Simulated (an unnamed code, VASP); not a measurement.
# Mo: VASP beside the unnamed code

The input INCAR:

```
SYSTEM = Mo
  ALGO = Fast
  EDIFF = 1E-7
  ENCUT = 520
  GGA = PS
  ISIF = 2
  ISMEAR = 0
  LASPH = .True.
  LCHARG = .True.
  LELF = .True.
  LREAL = .False.
  LVHAR = .True.
  LWAVE = .False.
  NBANDS = 21
  NELM = 100
  PREC = Accurate
  SIGMA = 0.15
```

File KPOINTS:

```
k-points
0
Gamma
  24 24 24
  0 0 0
```

File POSCAR:

```
Mo
1.0
    2.7423354246      0.0000000000      0.0000000000
    1.3711677123     -2.3749321434     -2.4920710754
    1.3711677123      2.3749321434     -2.4920710754
Mo
2
Direct
    0.8411631735      0.2500000000      0.2500000000
    0.1588368265      0.7500000000      0.7500000000
```

Input for the unnamed code:

```yaml
crystal:
  lattice:
    - [2.7423354246, 0.0, 0.0]
    - [1.3711677123, -2.3749321434, -2.4920710754]
    - [1.3711677123, 2.3749321434, -2.4920710754]
  atoms:
    - { symbol: Mo, position: [0.8411631735, 0.25, 0.25] }
    - { symbol: Mo, position: [0.1588368265, 0.75, 0.75] }
basis:
  ecutwfc: 420
kpoints:
  mp_grid: { grid: [24, 24, 24] }
hamiltonian:
  xc: pbesol
scf:
  occupations: { method: gaussian, width: 0.15 }
output:
  forces: true
  stress: true
  eigenvalues: true
```

Change from the starting cell: mode 4 (31.8 1/cm) frozen in, largest displacement +0.250 Å.

Alike in both runs: task single point; functional PBEsol; k mesh 24 × 24 × 24; occupations gaussian, width 0.15 eV; no spin polarisation.

```csv
,VASP,unnamed code
version,VASP 6.6.1,unnamed code
potentials or method,"VASP PAW PBE potentials, release 64 (Mo_sv)","scalar-relativistic, plane waves, PAW"
plane-wave cutoff (eV),520,420
valence electrons in the cell,28,28
```

|  | VASP | unnamed code | unnamed code less VASP |
| --- | --- | --- | --- |
| gap on the k mesh at the Fermi level (eV) | none | none | - |
| pressure (GPa) | 2.7 | 2.1 | -0.61 |
| traceless stress, the component that is largest in VASP (GPa) | 10.26 | 10.18 | -0.081 |
| rms of the force components (eV/Å) | 0.005 | 0.004 | -0.0019 |

VASP's potentials were made for PBE, not for PBEsol. Atom by atom the forces differ by 0.002 eV/Å (rms over components). A gap of «none» marks a metal or a gap that the smearing closes. With one functional, cell and mesh, what is left measures potentials, basis and numerics.

How long it took:

|  | VASP | unnamed code |
| --- | --- | --- |
| wall time | not given | 15 s |
| run on | 1 core | 2 threads |
| processor | Intel Xeon 6975P-C (Granite Rapids) | Intel Xeon 6975P-C (Granite Rapids) |
| launch command | `mpirun -np 1 vasp_std > vasp.out` | `dft run input.yaml --threads 2 --pin off --max-ram 5120MiB --backend cpu --events-out ev --progress --plain --runs-dir out` |

Each run was timed once on a host shared with other jobs, which can slow it. A run may also have computed things that aren't shown. The unnamed code was a development build.
